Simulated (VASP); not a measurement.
# AlCo (CsCl type) (Pm-3m) in VASP: further runs, part 2 of 2

VASP 6.6.1. The steps go on from the part before.

## Step 4: Single point, HSE06

POSCAR

```
AlCo
1.0
    2.7718781547      0.0000000000      0.0000000000
    0.0000000000      2.7718781547      0.0000000000
    0.0000000000      0.0000000000      2.7718781547
Co Al
1 1
Direct
    0.0000000000      0.0000000000      0.0000000000
    0.5000000000      0.5000000000      0.5000000000
```

INCAR.step1

```
SYSTEM = AlCo
ALGO = Normal
EDIFF = 1E-5
ENCUT = 510
GGA = PE
GGA_COMPAT = .FALSE.
ISIF = 2
ISMEAR = -1
LASPH = .TRUE.
LCHARG = .FALSE.
LREAL = .FALSE.
LWAVE = .TRUE.
NBANDS = 17
NELM = 120
PREC = Accurate
SIGMA = 0.1
```

INCAR.step2

```
SYSTEM = AlCo
ALGO = Normal
EDIFF = 1E-6
ENCUT = 510
GGA = PE
GGA_COMPAT = .FALSE.
HFSCREEN = 0.2079
ISIF = 2
ISMEAR = -1
ISTART = 1
LASPH = .TRUE.
LCHARG = .FALSE.
LHFCALC = .TRUE.
LREAL = .FALSE.
LWAVE = .FALSE.
NBANDS = 17
NELM = 120
PREC = Accurate
PRECFOCK = Normal
SIGMA = 0.1
```

KPOINTS

```
k-points
0
G
  4 4 4
  0 0 0
```

Potentials or basis: VASP PAW PBE potentials, release 64 (Co_sv, Al).

Command:

```sh
$ cat potpaw_PBE.64/Co_sv/POTCAR potpaw_PBE.64/Al/POTCAR > POTCAR
$ cp INCAR.step1 INCAR
$ mpirun -np 1 vasp_std > vasp.out
$ cp INCAR.step2 INCAR
$ mpirun -np 1 vasp_std > vasp.out
```

OUTCAR:

```text
SYSTEM = AlCo
   EDIFF = 1E-6
   ENCUT = 510
   GGA = PE
   HFSCREEN = 0.2079
   ISIF = 2
   ISMEAR = -1
   ISTART = 1
   LASPH = .TRUE.
   LHFCALC = .TRUE.
   LREAL = .FALSE.
   NELM = 120
   PREC = Accurate
   PRECFOCK = Normal

 ion  position               nearest neighbor table
   1  0.000  0.000  0.000-   2 2.40   2 2.40   2 2.40   2 2.40   2 2.40   2 2.40   2 2.40   2 2.40

   2  0.500  0.500  0.500-   1 2.40   1 2.40   1 2.40   1 2.40   1 2.40   1 2.40   1 2.40   1 2.40

  LATTYP: Found a simple cubic cell.
 ALAT       =     2.7718781547

  Lattice vectors:

 A1 = (   2.7718781547,   0.0000000000,   0.0000000000)
 A2 = (   0.0000000000,   2.7718781547,   0.0000000000)
 A3 = (   0.0000000000,   0.0000000000,   2.7718781547)

Analysis of symmetry for initial positions (statically):
=====================================================================
 Subroutine PRICEL returns:
 Original cell was already a primitive cell.

 Routine SETGRP: Setting up the symmetry group for a
 simple cubic supercell.

[... 153 lines left out ...]
  ---------------------------------------------------
  free energy    TOTEN  =       -14.14327029 eV

  energy without entropy =      -14.11651164  energy(sigma->0) =      -14.12989097

 E-fermi :  12.4162     XC(G=0): -10.5158

 val. band max:       12.0751140125   @ k =   0.5000   0.5000   0.2500
 cond. band min:      12.4519585311   @ k =   0.5000   0.5000   0.5000
 fundamental gap:      0.3768445187
 Fermi energy:        12.4162194580

 k-point     1 :       0.0000    0.0000    0.0000
  band No.  band energies     occupation
      1     -88.4861      2.00000
      2     -50.1260      2.00000
      3     -50.1260      2.00000
      4     -50.1260      2.00000
      5      -0.6878      2.00000
      6       8.3260      2.00000
[... 177 lines left out ...]
      4     -50.1999      2.00000
      5       6.5443      2.00000
      6       6.5443      2.00000
[... 9 lines left out ...]
     16      18.5520      0.00000
     17      23.8508      0.00000

------------------------ aborting loop because EDIFF is reached ----------------------------------------

  FORCE on cell =-STRESS in cart. coord.  units (eV):
  Direction    XX          YY          ZZ          XY          YZ          ZX
  --------------------------------------------------------------------------------------
  -------------------------------------------------------------------------------------
  Total        1.2561639      1.2561639      1.2561639     -0.0000000     -0.0000000      0.0000000
  in kB       94.5005853     94.5005853     94.5005853     -0.0000000     -0.0000000      0.0000000
  external PRESSURE =      94.5005853 kB  Pullay stress =       0.0000000 kB

 VOLUME and BASIS-vectors are now :
 -----------------------------------------------------------------------------
  energy-cutoff  :      510.00
  volume of cell :       21.30
      direct lattice vectors                 reciprocal lattice vectors
     2.771878155  0.000000000  0.000000000     0.360766218  0.000000000  0.000000000
     0.000000000  2.771878155  0.000000000     0.000000000  0.360766218  0.000000000
     0.000000000  0.000000000  2.771878155     0.000000000  0.000000000  0.360766218

 POSITION                                       TOTAL-FORCE (eV/Angst)
 -----------------------------------------------------------------------------------
      0.00000      0.00000      0.00000         0.000000      0.000000      0.000000
      1.38594      1.38594      1.38594         0.000000      0.000000      0.000000
 -----------------------------------------------------------------------------------
    total drift:                                0.000000      0.000000      0.000001

  FREE ENERGIE OF THE ION-ELECTRON SYSTEM (eV)
  ---------------------------------------------------
  free  energy   TOTEN  =       -14.1432702910 eV

  energy  without entropy=      -14.1165116434  energy(sigma->0) =      -14.12989097
```

OUTCAR.step1:

```text
SYSTEM = AlCo
   EDIFF = 1E-5
   ENCUT = 510
   GGA = PE
   ISIF = 2
   ISMEAR = -1
   LASPH = .TRUE.
[... 404 lines left out ...]
      0.00000      0.00000      0.00000         0.000000      0.000000      0.000000
      1.38594      1.38594      1.38594         0.000000      0.000000      0.000000
 -----------------------------------------------------------------------------------
    total drift:                                0.000000      0.000000      0.000000

  FREE ENERGIE OF THE ION-ELECTRON SYSTEM (eV)
  ---------------------------------------------------
  free  energy   TOTEN  =       -11.8296453060 eV

  energy  without entropy=      -11.7729668084  energy(sigma->0) =      -11.80130606
```

OSZICAR.step1:

```text
N       E                     dE             d eps       ncg     rms          rms(c)
DAV:   1     0.165350836970E+03    0.16535E+03   -0.10923E+04   455   0.229E+03
DAV:   2    -0.623780796999E+01   -0.17159E+03   -0.16422E+03   466   0.569E+02
DAV:   3    -0.136326850410E+02   -0.73949E+01   -0.72841E+01   488   0.118E+02
DAV:   4    -0.137797152243E+02   -0.14703E+00   -0.14694E+00   470   0.147E+01
DAV:   5    -0.137872200068E+02   -0.75048E-02   -0.75043E-02   487   0.268E+00    0.160E+01
DAV:   6    -0.164523202133E+02   -0.26651E+01   -0.33108E+01   373   0.139E+02    0.274E+01
DAV:   7    -0.118451361333E+02    0.46072E+01   -0.13162E+01   384   0.853E+01    0.257E+00
DAV:   8    -0.118406281893E+02    0.45079E-02   -0.18953E-01   388   0.484E+00    0.165E+00
DAV:   9    -0.118312997517E+02    0.93284E-02   -0.21585E-02   501   0.199E+00    0.537E-01
DAV:  10    -0.118297177530E+02    0.15820E-02   -0.46003E-03   421   0.164E+00    0.159E-01
DAV:  11    -0.118296717183E+02    0.46035E-04   -0.39966E-04   435   0.478E-01    0.767E-02
DAV:  12    -0.118296453557E+02    0.26363E-04   -0.66851E-05   419   0.185E-01    0.106E-02
DAV:  13    -0.118296453060E+02    0.49702E-07   -0.19070E-06   217   0.158E-02
   1 F= -.11829645E+02 E0= -.11801306E+02  d E =-.566785E-01
```

Run time: 2.1 min. Hardware: 1 thread of Intel Xeon Platinum 8488C (Sapphire Rapids), shared host; peak memory 0.23 GiB.

Results:

```
Free energy            : -14.1433 eV
Pressure               : 9.5 GPa
Band gap on the k mesh : zero (bands 10 and 11 overlap by 2.55 eV)
```

Caveat: the k points lie up to 0.57 Å⁻¹ apart, too coarse for converged energies and pressures of a metal; the PAW data sets were made with another functional, which shifts forces and pressure a little; the run has no spin polarisation.

The gap in the log of VASP goes by the Fermi energy; the results here count the filled bands.